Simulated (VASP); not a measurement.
# Ti6C in VASP: notebook

The runs below take Ti6C through relaxation of the atoms, with PBE.

Program: VASP 6.6.1. These are calculated values, not measurements. Logs are shortened: lines on timing, memory, paths and dates and some standing lists are left out, and cuts for length are marked.

## 1. The cell of the first run

The cell holds a slab with vacuum, 7 atoms: a = 2.832 Å, b = 4.579 Å, c = 22.051 Å, α = 90.00°, β = 90.00°, γ = 90.00°.

## 2. Relaxation of the atoms, PBE

Input file INCAR:

```
PREC = Accurate ; ENCUT = 520
EDIFF = 1E-7 ; ISMEAR = 0
SIGMA = 0.1 ; LREAL = F
LASPH = T ; NELM = 120
ALGO = Normal ; ISIF = 2
LWAVE = F ; LCHARG = F
LDIPOL = T ; IDIPOL = 3
DIPOL = 0.5 0.5 0.359 ; GGA = PE
IBRION = 2 ; NSW = 36
EDIFFG = -0.025 ; GGA_COMPAT = F
NELMIN = 4 ; NELMDL = -8
KPAR = 4
```

Input file KPOINTS:

```
Automatic mesh
0
Gamma
  9 6 1
```

Input file POSCAR:

```
Ti6C
1.0
    2.8319727860      0.0000000000      0.0000000000
    0.0000000000      4.5793473380      0.0000000000
    0.0000000000      0.0000000000     22.0506909065
Ti C
6 1
Selective dynamics
Direct
    0.5000000000      0.0000000000      0.1814002118  F F F
    0.0000000000      0.5000000000      0.2413504290  F F F
    0.5000000000      0.0000000000      0.3013006462  F F F
    0.5000000000      0.5000000000      0.3625816208  F F F
    0.0000000000      0.0000000000      0.4208167734  F F F
    0.5000000000      0.5000000000      0.4784743912  F F F
    0.5000000000      0.9000000000      0.5238244441  F F T
```

Potentials or basis: VASP PAW PBE potentials, release 64 (Ti_sv, C).

The run is started by

```bash
$ cat potpaw_PBE.64/Ti_sv/POTCAR potpaw_PBE.64/C/POTCAR > POTCAR
$ mpirun -np 4 vasp_std > vasp.out
```

OUTCAR:

```text
PREC = Accurate
   ENCUT = 520
   EDIFF = 1E-7
   ISMEAR = 0
   LREAL = F
   LASPH = T
   NELM = 120
   ISIF = 2
   GGA = PE
   IBRION = 2
   NSW = 36
   EDIFFG = -0.025
   NELMIN = 4
   NELMDL = -8

 ion  position               nearest neighbor table
   1  0.500  0.000  0.181-   3 2.64
   2  0.000  0.500  0.241-
   3  0.500  0.000  0.301-   1 2.64   4 2.66   4 2.66
   4  0.500  0.500  0.363-   6 2.56   3 2.66   3 2.66
   5  0.000  0.000  0.421-
   6  0.500  0.500  0.478-   7 2.09   4 2.56
   7  0.500  0.900  0.524-   6 2.09

  LATTYP: Found a simple orthorhombic cell.
 ALAT       =     2.8319727860
 B/A-ratio  =     1.6170167173
 C/A-ratio  =     7.7863357358

  Lattice vectors:

 A1 = (   2.8319727860,   0.0000000000,   0.0000000000)
 A2 = (   0.0000000000,   4.5793473380,   0.0000000000)
 A3 = (   0.0000000000,   0.0000000000,  22.0506909065)

Analysis of symmetry for initial positions (statically):
=====================================================================
 Subroutine PRICEL returns:
 Original cell was already a primitive cell.

 Routine SETGRP: Setting up the symmetry group for a
 simple orthorhombic supercell.

 Subroutine GETGRP returns: Found  2 space group operations
 (whereof  2 operations were pure point group operations)
 out of a pool of  8 trial point group operations.

The static configuration has the point symmetry C_1h.

Analysis of symmetry for dynamics (positions and initial velocities):
=====================================================================
 Subroutine PRICEL returns:
 Original cell was already a primitive cell.

 Routine SETGRP: Setting up the symmetry group for a
 simple orthorhombic supercell.

 Subroutine GETGRP returns: Found  2 space group operations
 (whereof  2 operations were pure point group operations)
 out of a pool of  8 trial point group operations.

The dynamic configuration has the point symmetry C_1h.

Analysis of constrained symmetry for selective dynamics:
=====================================================================
 Subroutine PRICEL returns:
 Original cell was already a primitive cell.

 Routine SETGRP: Setting up the symmetry group for a
 simple orthorhombic supercell.

 Subroutine GETGRP returns: Found  2 space group operations
 (whereof  2 operations were pure point group operations)
 out of a pool of  8 trial point group operations.

The constrained configuration has the point symmetry C_1h.

 Subroutine INISYM returns: Found  2 space group operations
 (whereof  2 operations are pure point group operations),
 and found     1 'primitive' translations

----------------------------------------------------------------------------------------

                                     Primitive cell

  volume of cell :     285.9663

  direct lattice vectors                    reciprocal lattice vectors
     2.831972786  0.000000000  0.000000000     0.353110738  0.000000000  0.000000000
     0.000000000  4.579347338  0.000000000     0.000000000  0.218371730  0.000000000
     0.000000000  0.000000000 22.050690907     0.000000000  0.000000000  0.045350053

  length of vectors
     2.831972786  4.579347338 22.050690907     0.353110738  0.218371730  0.045350053

  position of ions in fractional coordinates (direct lattice)
     0.500000000  0.000000000  0.181400212
     0.000000000  0.500000000  0.241350429
     0.500000000  0.000000000  0.301300646
     0.500000000  0.500000000  0.362581621
     0.000000000  0.000000000  0.420816773
     0.500000000  0.500000000  0.478474391
     0.500000000  0.900000000  0.523824444

  ion indices of the primitive-cell ions
   primitive index   ion index
                 1           1
                 2           2
                 3           3
                 4           4
                 5           5
                 6           6
                 7           7

----------------------------------------------------------------------------------------

 KPOINTS: Automatic mesh

Automatic generation of k-mesh.
 Grid dimensions read from file:
 generate k-points for:    9    6    1

 Generating k-lattice:

  Cartesian coordinates                     Fractional coordinates (reciprocal lattice)
     0.039234526  0.000000000  0.000000000     0.111111111  0.000000000  0.000000000
     0.000000000  0.036395288  0.000000000     0.000000000  0.166666667  0.000000000
     0.000000000  0.000000000  0.045350053     0.000000000  0.000000000  1.000000000

  Length of vectors
     0.039234526  0.036395288  0.045350053

  Shift w.r.t. Gamma in fractional coordinates (k-lattice)
     0.000000000  0.000000000  0.000000000

 Subroutine IBZKPT returns following result:
 ===========================================

 Found     20 irreducible k-points:

 Following reciprocal coordinates:
            Coordinates               Weight
  0.000000  0.000000  0.000000      1.000000
  0.111111  0.000000  0.000000      2.000000
  0.222222  0.000000  0.000000      2.000000
  0.333333  0.000000  0.000000      2.000000
  0.444444  0.000000  0.000000      2.000000
  0.000000  0.166667  0.000000      2.000000
[... 12 lines left out ...]
  0.333333  0.500000  0.000000      2.000000
  0.444444  0.500000  0.000000      2.000000
   k-points           NKPTS =     20   k-points in BZ     NKDIM =     20   number of bands    NBANDS=     45
   number of dos      NEDOS =    301   number of ions     NIONS =      7
   total plane-waves  NPLWV = 145152
   dimension x,y,z NGX =    24 NGY =   36 NGZ =  168
   dimension x,y,z NGXF=    48 NGYF=   72 NGZF=  336
   ions per type =               6   1
   NGX,Y,Z   is equivalent  to a cutoff of  14.09, 13.07, 12.67 a.u.
   NGXF,Y,Z  is equivalent  to a cutoff of  28.18, 26.14, 25.33 a.u.
 SYSTEM =  unknown system
   PREC   = accura    normal or accurate (medium, high low for compatibility)
   ISTART =      0    job   : 0-new  1-cont  2-samecut
   ICHARG =      2    charge: 1-file 2-atom 10-const
   ISPIN  =      1    spin polarized calculation?
   LNONCOLLINEAR =      F non collinear calculations
   LSORBIT =      F    spin-orbit coupling
   LASPH  =      T    aspherical Exc in radial PAW
   ENCUT  =  520.0 eV  38.22 Ry    6.18 a.u.   5.27  8.51 41.00*2*pi/ulx,y,z
   NELM   =    120;   NELMIN=  4; NELMDL= -8     # of ELM steps
   EDIFF  = 0.1E-06   stopping-criterion for ELM
   LREAL  =      F    real-space projection
   EDIFFG = -.3E-01   stopping-criterion for IOM
   NSW    =     36    number of steps for IOM
   IBRION =      2    ionic relax: 0-MD 1-quasi-New 2-CG
   NFREE  =      1    steps in history (QN), initial steepest desc. (CG)
   ISIF   =      2    stress and relaxation
   ISYM   =      2    0-nonsym 1-usesym 2-fastsym
   POTIM  = 0.5000    time-step for ionic-motion
   TEBEG  =    0.0;   TEEND  =   0.0 temperature during run
   PSTRESS=    0.0 pullay stress
   NELECT =      76.0000    total number of electrons
   NUPDOWN=      -1.0000    fix difference up-down
   EMIN   =  10.00;   EMAX   =-10.00  energy-range for DOS
   EFERMI =   0.00;   METHOD = LEGACY
   ISMEAR =     0;   SIGMA  =   0.10  broadening in eV -4-tet -1-fermi 0-gaus
   EFERMI_NEDOS =   21; number of points for ismear=-14 and -15
   IALGO  =     38    algorithm
   IMIX   =      4    mixing-type and parameters
     AMIX     =   0.40;   BMIX     =  1.00
     AMIX_MAG =   1.60;   BMIX_MAG =  1.00
  volume/ion in A,a.u.               =      40.85       275.69
  Fermi-wavevector in a.u.,A,eV,Ry     =   1.052546  1.989023 15.073256  1.107853
  Thomas-Fermi vector in A             =   2.187633
   LORBIT       =      0    0 simple, 1 ext, 2 COOP (PROOUT), +10 PAW based schemes
   GGA     = PE    functional components
   LHFCALC =     F    Hartree Fock is set to
   AEXX    =    0.0000 exact exchange contribution
   IVDW    =     0    specifies the selected vdW correction
   LEPSILON=     F    determine dielectric tensor
   LRPA    =     F    only Hartree local field effects (RPA)
 conjugate gradient relaxation of ions
 non-spin polarized calculation
 Gauss-broadening in eV      SIGMA  =   0.10
  energy-cutoff  :      520.00
  volume of cell :      285.97
 maximum number of plane-waves:      7748
 NGX is ok and might be reduce to    24

--------------------------------------- Ionic step        1  -------------------------------------------

 number of electron      75.9999999 magnetization

 Free energy of the ion-electron system (eV)
  ---------------------------------------------------
  ext. energy  EPLUGINS =         0.00000000
  ---------------------------------------------------
  free energy    TOTEN  =       -50.29348994 eV

  energy without entropy =      -50.23726384  energy(sigma->0) =      -50.26537689

------------------------ aborting loop because EDIFF is reached ----------------------------------------

  FORCE on cell =-STRESS in cart. coord.  units (eV):
  Direction    XX          YY          ZZ          XY          YZ          ZX
  --------------------------------------------------------------------------------------
  -------------------------------------------------------------------------------------
  Total       -3.8125393     -8.0796921     -4.7415754      0.0000000      1.3003617      0.0000000
  in kB      -21.3604329    -45.2679190    -26.5655238      0.0000000      7.2855086      0.0000000
  external PRESSURE =     -31.0646252 kB  Pullay stress =       0.0000000 kB
[... 227 lines left out ...]
  FREE ENERGIE OF THE ION-ELECTRON SYSTEM (eV)
  ---------------------------------------------------
  free  energy   TOTEN  =       -51.8448225606 eV

  energy  without entropy=      -51.7857141592  energy(sigma->0) =      -51.81526836

 dipolmoment           0.000000      0.000000     -0.037393 electrons x Angstroem

--------------------------------------- Ionic step        7  -------------------------------------------

 number of electron      76.0000000 magnetization

------------------------ aborting loop because EDIFF is reached ----------------------------------------
[... 38 lines left out ...]
 number of electron      75.9999999 magnetization

------------------------ aborting loop because EDIFF is reached ----------------------------------------

 vacuum level on the upper side and lower side of the slab       (xc-potential included)        -0.016        -0.273

  FORCE on cell =-STRESS in cart. coord.  units (eV):
  Direction    XX          YY          ZZ          XY          YZ          ZX
  --------------------------------------------------------------------------------------
  -------------------------------------------------------------------------------------
  Total        4.9126902     -1.5259033      1.0922344      0.0000000     -0.0195725      0.0000000
  in kB       27.5242248     -8.5491459      6.1194384      0.0000000     -0.1096582      0.0000000
  external PRESSURE =       8.3648391 kB  Pullay stress =       0.0000000 kB
[... 28 lines left out ...]
--------------------------------------- Ionic step        9  -------------------------------------------

 number of electron      76.0000000 magnetization

 dipolmoment           0.000000      0.000000      0.020017 electrons x Angstroem

 Free energy of the ion-electron system (eV)
  ---------------------------------------------------
  ext. energy  EPLUGINS =         0.00000000
  ---------------------------------------------------
  free energy    TOTEN  =       -51.96161683 eV

  energy without entropy =      -51.90757917  energy(sigma->0) =      -51.93459800

 E-fermi :   1.0147     XC(G=0):  -5.3003

 val. band max:        0.9964044411   @ k =   0.3333   0.5000   0.0000
 cond. band min:       1.0182620540   @ k =   0.1111   0.3333   0.0000
 fundamental gap:      0.0218576129
 Fermi energy:         1.0146710153

 k-point     1 :       0.0000    0.0000    0.0000
  band No.  band energies     occupation
      1     -55.9563      2.00000
      2     -55.8335      2.00000
      3     -55.5766      2.00000
      4     -55.5247      2.00000
      5     -55.4153      2.00000
      6     -55.3507      2.00000
[... 949 lines left out ...]
     44       2.0118      0.00000
     45       2.0975      0.00000

------------------------ aborting loop because EDIFF is reached ----------------------------------------

 vacuum level on the upper side and lower side of the slab       (xc-potential included)         0.031        -0.294

  FORCE on cell =-STRESS in cart. coord.  units (eV):
  Direction    XX          YY          ZZ          XY          YZ          ZX
  --------------------------------------------------------------------------------------
  -------------------------------------------------------------------------------------
  Total        4.6338088     -1.7179042      0.8642568      0.0000000      0.1301815      0.0000000
  in kB       25.9617421     -9.6248655      4.8421531      0.0000000      0.7293651      0.0000000
  external PRESSURE =       7.0596766 kB  Pullay stress =       0.0000000 kB
[... 22 lines left out ...]
  FREE ENERGIE OF THE ION-ELECTRON SYSTEM (eV)
  ---------------------------------------------------
  free  energy   TOTEN  =       -51.9616168335 eV

  energy  without entropy=      -51.9075791747  energy(sigma->0) =      -51.93459800

 reached required accuracy - stopping structural energy minimisation

 vacuum level on the upper side and lower side of the slab         4.606         4.275
```

Wall time 26 min (4 MPI ranks of Intel Xeon Platinum 8259CL at 2.50GHz (Skylake/Cascade Lake), shared host); peak memory 0.53 GiB.

Results:

* Free energy: -51.9616 eV
* Energy gained by relaxing: 238.3 meV/atom
* Ionic steps: 9
* Band gap on the k mesh: zero (bands 38 and 39 overlap by 0.09 eV)

The path:
```
step  energy change (eV)  largest force on free atoms (eV/Å)  pressure (GPa)
   1              0.0000                              3.0381           -3.11
   2             -0.4259                              2.7500           -2.80
   3             -1.3331                              1.3533           -1.26
   4             -0.0356                              6.8956            5.10
   5             -1.5147                              1.1810           -0.55
   6             -1.5513                              1.5876            1.85
   7             -1.6558                              0.4377            0.36
   8             -1.6669                              0.1502            0.84
   9             -1.6681                              0.0167            0.71
```

Final structure:
```yaml
crystal:
  lattice:
    - [2.83197, 0.00000, 0.00000]
    - [0.00000, 4.57935, 0.00000]
    - [0.00000, 0.00000, 22.05069]
  atoms:
    - { symbol: Ti, position: [0.50000, 0.00000, 0.18140] }
    - { symbol: Ti, position: [0.00000, 0.50000, 0.24135] }
    - { symbol: Ti, position: [0.50000, 0.00000, 0.30130] }
    - { symbol: Ti, position: [0.50000, 0.50000, 0.36258] }
    - { symbol: Ti, position: [0.00000, 0.00000, 0.42082] }
    - { symbol: Ti, position: [0.50000, 0.50000, 0.47847] }
    - { symbol: C, position: [0.50000, 0.90000, 0.48117] }
```

Levels at points of the mesh, in eV from the Fermi level:
```
           k point  band 36  band 37  band 38  band 39  band 40  band 41
(0.00, 0.00, 0.00)    -0.57    -0.30    -0.14     0.00     0.06     0.25
(0.00, 0.50, 0.00)    -0.45    -0.39    -0.21     0.14     0.25     0.26
```

[end of part 1 of 2]

The gap in the log of VASP goes by the Fermi energy; the results here count the filled bands.